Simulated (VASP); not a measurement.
Input of a VASP 6.6.1 run:

The input POSCAR:

```
WS2
1.0
    3.1803123180      0.0000000000      0.0000000000
   -1.5901561590      2.7542312593      0.0000000000
    0.0000000000      0.0000000000     30.8325707176
W S
1 2
Direct
    0.3333333333      0.6666666667      0.2918991116
    0.6666666667      0.3333333333      0.3424814092
    0.6666666667      0.3333333333      0.2413168140
```

File INCAR.step1:

```
ALGO = Normal
DIPOL = 0.5 0.5 0.292
EDIFF = 1E-4
ENCUT = 520
GGA = PE
IDIPOL = 3
ISMEAR = 0
LASPH = T
LCHARG = F
LDIPOL = T
LREAL = F
LWAVE = T
NBANDS = 20
NELM = 60
PREC = Accurate
SIGMA = 0.01
```

File INCAR.step2:

```
ALGO = Normal
DIPOL = 0.5 0.5 0.292
EDIFF = 1E-6
ENCUT = 520
IDIPOL = 3
ISIF = 2
ISMEAR = 0
ISTART = 1
LASPH = T
LCHARG = F
LDIPOL = T
LMIXTAU = T
LREAL = F
LWAVE = F
METAGGA = R2SCAN
NBANDS = 20
NELM = 60
PREC = Accurate
SIGMA = 0.01
```

File KPOINTS:

```
k-points
0
Gamma
  6 6 1
```

Potentials or basis: VASP PAW PBE potentials, release 64 (W_sv, S).

Launch:

```sh
$ cat potpaw_PBE.64/W_sv/POTCAR potpaw_PBE.64/S/POTCAR > POTCAR
$ cp INCAR.step1 INCAR
$ mpirun -np 1 vasp_std > vasp.out
$ cp INCAR.step2 INCAR
$ mpirun -np 1 vasp_std > vasp.out
```

(1) What does it give for the band gap on the k mesh?

(2) Predict the largest force.

## Answers

(1) 1.92 eV (least direct gap 1.93 eV).

(2) 0.021 eV/Å.

Caveat: the PAW data sets were made with another functional, which shifts forces and pressure a little; spin-orbit coupling is left out, which moves the levels of the heavy elements.

The r2SCAN single point behind this (3 atoms in its input) took 5.4 min of wall time on one MPI rank of Intel Xeon Platinum 8488C (Sapphire Rapids). The host was shared, so the time is rough.
